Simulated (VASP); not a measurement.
Here is a VASP 6.6.1 calculation.

File POSCAR:

```
Ta
1.0
   -1.6168098774      1.6168098774      1.6168098774
    1.6168098774     -1.6168098774      1.6168098774
    1.6168098774      1.6168098774     -1.6168098774
Ta
1
Direct
    0.0000000000      0.0000000000      0.0000000000
```

The input INCAR.step1:

```
SYSTEM = Ta
PREC = Accurate
ENCUT = 520
ISMEAR = -1
SIGMA = 0.08
LREAL = .FALSE.
LASPH = .TRUE.
NELM = 60
NBANDS = 12
GGA = PE
ALGO = Normal
EDIFF = 1E-4
LWAVE = .TRUE.
LCHARG = .FALSE.
```

INCAR.step2

```
SYSTEM = Ta
PREC = Accurate
ENCUT = 520
EDIFF = 1E-7
ISMEAR = -1
SIGMA = 0.08
LREAL = .FALSE.
LASPH = .TRUE.
NELM = 60
ALGO = Normal
ISIF = 2
LWAVE = .FALSE.
LCHARG = .FALSE.
METAGGA = R2SCAN
LMIXTAU = .TRUE.
NBANDS = 12
ISTART = 1
```

KPOINTS

```
Automatic mesh
0
G
  24 24 24
  0 0 0
```

Potentials or basis: VASP PAW PBE potentials, release 64 (Ta_pv).

Launch:

```console
$ cat potpaw_PBE.64/Ta_pv/POTCAR > POTCAR
$ cp INCAR.step1 INCAR
$ mpirun -np 1 vasp_std > vasp.out
$ cp INCAR.step2 INCAR
$ mpirun -np 1 vasp_std > vasp.out
```

Q: Estimate the band gap on the k mesh.

A: Zero (an odd number of electrons rules out a gap without spin polarisation).

Q: What does it give for the pressure?

A: 15.9 GPa.

Caveat: the cell stands under pressure; the PAW data sets were made with another functional, which shifts forces and pressure a little; spin-orbit coupling is left out, which moves the levels of the heavy elements.

Cost: the r2SCAN single point behind this took 9.5 min on one MPI rank of AMD EPYC 7R43 (Zen 3). The host was shared with other jobs.
